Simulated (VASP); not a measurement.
Runs of VASP 6.6.1 on TePb. The structure is that of space group Fm-3m (No. 225), or close to it. The cells are those of the table. 

```csv
level,potentials or basis,spin,cell,k mesh,grid for exact exchange (PRECFOCK),share of exact exchange,screening parameter,gap on the mesh (eV),pressure (GPa)
HSE06,"VASP PAW PBE potentials, release 64 (Pb_d, Te)",off,"a = 4.569 Å, angles 60.0°, 2 atoms",6 × 6 × 6,Normal,0.25,0.2079 1/Å,1.08,(b)
r2SCAN+D3(BJ),"VASP PAW PBE potentials, release 64 (Pb_d, Te)",off,"a = 4.629 Å, angles 60.0°, 2 atoms",7 × 7 × 7,-,-,-,-,-1.0
BHLYP,"VASP PAW PBE potentials, release 64 (Pb_d, Te)",off,"a = 4.600 Å, angles 60.0°, 2 atoms",4 × 4 × 4,Normal,0.5,-,2.97,(a)
LDA,"VASP PAW LDA potentials, release 64 (Pb_d, Te)","non-collinear, zero start, SOC","a = 4.569 Å, angles 60.0°, 2 atoms",7 × 7 × 7,-,-,-,-,-1.8
r2SCAN+D3(BJ),"VASP PAW PBE potentials, release 64 (Pb_d, Te)",off,"a = 4.659 Å, angles 60.0°, 2 atoms",7 × 7 × 7,-,-,-,-,-1.6
```

Alike in all rows: task single point; cutoff (eV) 520; smearing fermi-dirac 0.05 eV.

Question: Fill in the values left out.

Answer: (a) 2.0; (b) 0.9.

Caveats: the PAW data sets were made with another functional, which shifts forces and pressure a little (at least some runs); spin-orbit coupling is left out, which moves the levels of the heavy elements (at least some runs).

A k mesh can miss the band edges, and rows without SOC leave out spin-orbit coupling on Pb, Te.

Wall-clock times with 2 atoms in the input: r2SCAN+D3(BJ) single point (2 runs), 41 to 48 s each on one MPI rank; LDA single point with spin-orbit coupling, 54 s on one MPI rank; BHLYP single point, 19 min on one MPI rank; HSE06 single point, 42 min on 2 MPI ranks. They ran on various AMD EPYC and Intel Xeon processors. The times give a sense of scale, and aren't a controlled comparison. The hosts were shared with other jobs, which can slow a run.
